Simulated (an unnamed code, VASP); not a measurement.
**Two plane-wave programs on Ti3Al**

```
CELL_PARAMETERS angstrom
2.89546 0.00105 0.00000
-1.44682 2.50637 0.00000
0.00001 -0.00002 18.28019
ATOMIC_POSITIONS crystal
Ti 0.66740 0.33332 0.50000
Ti 0.66716 0.33379 0.00000
Ti 0.33294 0.66646 0.37555
Ti 0.33294 0.66649 0.87555
Ti 0.33307 0.66667 0.12446
Ti 0.33308 0.66660 0.62445
Al 0.66661 0.33322 0.25000
Al 0.66680 0.33345 0.75000
```

Alike in both runs: functional PBEsol; k mesh 12 × 12 × 2; occupations gaussian, width 0.15 eV; no spin polarisation.

The unnamed code relaxed the structure, and its values are those at the end. VASP's run is a single point on that final structure, the one shown.

```csv
,VASP,unnamed code
version,VASP 6.6.1,unnamed code
potentials or method,"VASP PAW PBE potentials, release 64 (Ti_sv, Al)","scalar-relativistic, plane waves, PAW"
plane-wave cutoff (eV),520,420
valence electrons in the cell,78,78
```

|  | VASP | unnamed code | unnamed code less VASP |
| --- | --- | --- | --- |
| gap on the k mesh at the Fermi level (eV) | none | none | - |
| pressure (GPa) | -0.2 | 0.0 | +0.19 |
| rms of the force components (eV/Å) | 0.005 | 0.001 | -0.0046 |

VASP's potentials were made for PBE, not for PBEsol. A gap of «none» marks a metal or a gap that the smearing closes. With one functional, cell and mesh, what is left measures potentials, basis and numerics.

Time and hardware:

|  | unnamed code | VASP |
| --- | --- | --- |
| wall time | 6.5 min | not given |
| run on | 2 threads | 1 core |
| processor | Intel Xeon Platinum 8175M (Skylake/Cascade Lake) | Intel Xeon 6975P-C (Granite Rapids) |
| launch command | `dft run input.yaml --threads 2 --pin off --max-ram 5120MiB --backend cpu --events-out ev --progress --plain --runs-dir out` | `mpirun -np 1 vasp_std > vasp.out` |

Each run was timed once on a shared host, so it is rough. The unnamed code's time covers its whole relaxation, of 6 steps. The unnamed code was a development build.
